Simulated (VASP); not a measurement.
Input of a VASP 6.6.1 run:

Contents of POSCAR:

```
BaTiO3
1.0
    2.8399983144      1.6396737913      2.3313532688
   -2.8399983144      1.6396737913      2.3313532688
    0.0000000000     -3.2793475827      2.3313532687
Ba Ti O
1 1 3
Direct
   -0.0032057798     -0.0032057798     -0.0032057798
    0.4833346617      0.4833346617      0.4833346617
    0.5098255445      0.5098255445      0.0194200292
    0.0194200292      0.5098255445      0.5098255445
    0.5098255445      0.0194200292      0.5098255445
```

Contents of INCAR.step1:

```
PREC = Accurate ; ENCUT = 1480
ISMEAR = -1 ; SIGMA = 0.02
LREAL = False ; LASPH = True
NELM = 120 ; NBANDS = 28
GGA = PE ; ALGO = Normal
EDIFF = 1E-5 ; LWAVE = True
LCHARG = False ; GGA_COMPAT = False
```

INCAR.step2

```
PREC = Accurate ; ENCUT = 1480
EDIFF = 1E-6 ; ISMEAR = -1
SIGMA = 0.02 ; LREAL = False
LASPH = True ; NELM = 120
ALGO = Normal ; ISIF = 2
LWAVE = False ; LCHARG = False
METAGGA = R2SCAN ; LMIXTAU = True
NBANDS = 28 ; ISTART = 1
GGA_COMPAT = False
```

KPOINTS

```
Automatic mesh
0
Gamma
  6 6 6
```

Potentials or basis: VASP PAW PBE potentials, release 64 (Ba_sv, Ti_sv, O_h).

Command:

```bash
$ cat potpaw_PBE.64/Ba_sv/POTCAR potpaw_PBE.64/Ti_sv/POTCAR potpaw_PBE.64/O_h/POTCAR > POTCAR
$ cp INCAR.step1 INCAR
$ mpirun -np 1 vasp_std > vasp.out
$ cp INCAR.step2 INCAR
$ mpirun -np 1 vasp_std > vasp.out
```

(1) Estimate the largest force.

(2) What does it give for the band gap on the k mesh?

(3) What does it give for the pressure?

Answers

(1) 0.136 eV/Å.

(2) 2.86 eV (least direct gap 3.32 eV).

(3) 1.8 GPa.

Caveat: the PAW data sets were made with another functional, which shifts forces and pressure a little; spin-orbit coupling is left out, which moves the levels of the heavy elements.

The r2SCAN single point behind this (5 atoms in its input) took 7.5 min (wall time) on one MPI rank of Intel Xeon 6975P-C (Granite Rapids). The host was shared with other jobs.
